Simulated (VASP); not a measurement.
The system is Sn2Te3O.

```
CELL_PARAMETERS angstrom
3.06757 1.77106 5.20290
-3.06757 1.77106 5.20290
0.00000 -3.54212 5.20290
ATOMIC_POSITIONS crystal
Sn 0.12462 0.12462 0.12462
Sn 0.87538 0.87538 0.87538
Te 0.00000 0.50000 0.50000
Te 0.50000 0.00000 0.50000
Te 0.50000 0.50000 0.00000
O 0.50000 0.50000 0.50000
```

The cell was generated, and may not be a known phase.

| Property | Result |
| --- | --- |
| Program | VASP 6.6.1 |
| Task | relaxation of cell and atoms |
| Functional | PBE |
| Potentials or basis | VASP PAW PBE potentials, release 64 (Sn_d, Te, O) |
| Cutoff | 600 eV |
| k mesh | 6 × 6 × 6 |
| Occupations | gaussian, width 0.1 eV |
| Spin | no spin polarisation |

At the start: pressure -2.9 GPa; volume 28.27 Å³/atom.

Question: Where does the relaxation end?

Answer: Over 20 steps the energy falls by 332.9 meV/atom and the volume is 26.17 Å³/atom (-7.4 %); space group R-3m (No. 166, to 0.1 Å) before and after.

Step by step:
| step | energy change (eV) | largest force (eV/Å) | pressure (GPa) | volume (Å³) |
| --- | --- | --- | --- | --- |
| 1 | 0.0000 | 0.1863 | -2.87 | 169.60 |
| 2 | -0.4351 | 0.2087 | -0.79 | 157.31 |
| 3 | -0.7174 | 0.1069 | 2.68 | 145.42 |
| 4 | -0.1916 | 0.5730 | 17.93 | 122.39 |
| 5 | -0.7561 | 0.0550 | 4.21 | 141.71 |
| 6 | -1.0035 | 0.0502 | 4.27 | 140.78 |
| 7 | -1.5043 | 0.1881 | 6.74 | 136.75 |
| 8 | -1.4546 | 0.0812 | 9.18 | 134.53 |
| 9 | -1.7819 | 0.3056 | 5.24 | 142.73 |
| 10 | -1.8983 | 0.7863 | 2.06 | 151.62 |
| 11 | -1.9657 | 0.4262 | 1.10 | 153.54 |
| 12 | -1.9931 | 0.0555 | -0.16 | 156.55 |
| 13 | -1.9941 | 0.0981 | 0.01 | 156.11 |
| 14 | -1.9941 | 0.1072 | 0.04 | 156.02 |
| 15 | -1.9949 | 0.0868 | 0.07 | 156.06 |
| 16 | -1.9964 | 0.0309 | 0.14 | 156.18 |
| 17 | -1.9960 | 0.0817 | 0.31 | 156.40 |
| 18 | -1.9968 | 0.0150 | 0.21 | 156.27 |
| 19 | -1.9972 | 0.0064 | -0.05 | 157.18 |
| 20 | -1.9972 | 0.0078 | -0.01 | 157.03 |

Final structure:
```cif
data_structure
_symmetry_space_group_name_H-M 'P 1'
_symmetry_Int_Tables_number 1
_cell_length_a 5.4775
_cell_length_b 5.4775
_cell_length_c 5.4775
_cell_angle_alpha 79.534
_cell_angle_beta 79.534
_cell_angle_gamma 79.534
_cell_volume 157.03
loop_
_atom_site_label
_atom_site_type_symbol
_atom_site_fract_x
_atom_site_fract_y
_atom_site_fract_z
_atom_site_occupancy
Sn1 Sn 0.13368 0.13368 0.13368 1
Sn2 Sn 0.86632 0.86632 0.86632 1
Te1 Te 0.00000 0.50000 0.50000 1
Te2 Te 0.50000 0.00000 0.50000 1
Te3 Te 0.50000 0.50000 0.00000 1
O1 O 0.50000 0.50000 0.50000 1
```
